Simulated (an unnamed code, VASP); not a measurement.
Yb in VASP and in the unnamed code

The input INCAR:

```
PREC = Accurate
ENCUT = 520
EDIFF = 1E-6
ISMEAR = 0
SIGMA = 0.15
LREAL = F
LASPH = T
NELM = 60
ALGO = Fast
ISIF = 2
LWAVE = F
LCHARG = F
GGA = PE
NBANDS = 18
```

Contents of KPOINTS:

```
Automatic mesh
0
Gamma
  14 14 14
```

Contents of POSCAR:

```
Yb
1.0
   -0.0718242098      2.6117894455      2.5399652357
    2.5399652357      0.0000000000      2.4681410260
    2.6117894455      2.6117894455     -0.0718242098
Yb
1
Direct
    0.0000000000      0.0000000000      0.0000000000
```

Input for the unnamed code:

```yaml
crystal:
  lattice:
    - [-0.0718242098, 2.6117894455, 2.5399652357]
    - [2.5399652357, 0.0, 2.468141026]
    - [2.6117894455, 2.6117894455, -0.0718242098]
  atoms:
    - { symbol: Yb, position: [0.0, 0.0, 0.0] }
basis:
  ecutwfc: 420
kpoints:
  mp_grid: { grid: [14, 14, 14] }
hamiltonian:
  xc: pbe
scf:
  occupations: { method: gaussian, width: 0.15 }
output:
  forces: true
  stress: true
  eigenvalues: true
```

Change from the starting cell: engineering shear strain xz -0.0550, normal strain along z -0.0275.

Alike in both runs: task single point; functional PBE; k mesh 14 × 14 × 14; occupations gaussian, width 0.15 eV; no spin polarisation.

|  | VASP | unnamed code |
| --- | --- | --- |
| version | VASP 6.6.1 | unnamed code |
| potentials or method | VASP PAW PBE potentials, release 64 (Yb) | scalar-relativistic, plane waves, PAW |
| plane-wave cutoff (eV) | 520 | 420 |
| valence electrons in the cell | 24 | 24 |

```tsv
	VASP	unnamed code	unnamed code less VASP
gap on the k mesh at the Fermi level (eV)	none	none	-
pressure (GPa)	1.0	0.6	-0.37
traceless stress, the component that is largest in VASP (GPa)	1.41	1.41	-0.001
```

A gap of «none» marks a metal or a gap that the smearing closes. The functional is the same, so the differences come from potentials, cutoffs and numerics.

Spin-orbit coupling is off throughout.

Time and hardware:

|  | VASP | unnamed code |
| --- | --- | --- |
| wall time | not given | 13 s |
| run on | 1 core | 2 threads |
| processor | Intel Xeon Platinum 8488C (Sapphire Rapids) | Arm Neoverse V1 |
| launch command | `mpirun -np 1 vasp_std > vasp.out` | `dft run input.yaml --threads 2 --pin off --max-ram 5120MiB --backend cpu --events-out ev --progress --plain --runs-dir out` |

Each run was timed once on a host shared with other jobs, which can slow it. A run may also have computed things that aren't shown. The unnamed code was a development build. These times show the scale of the cost.
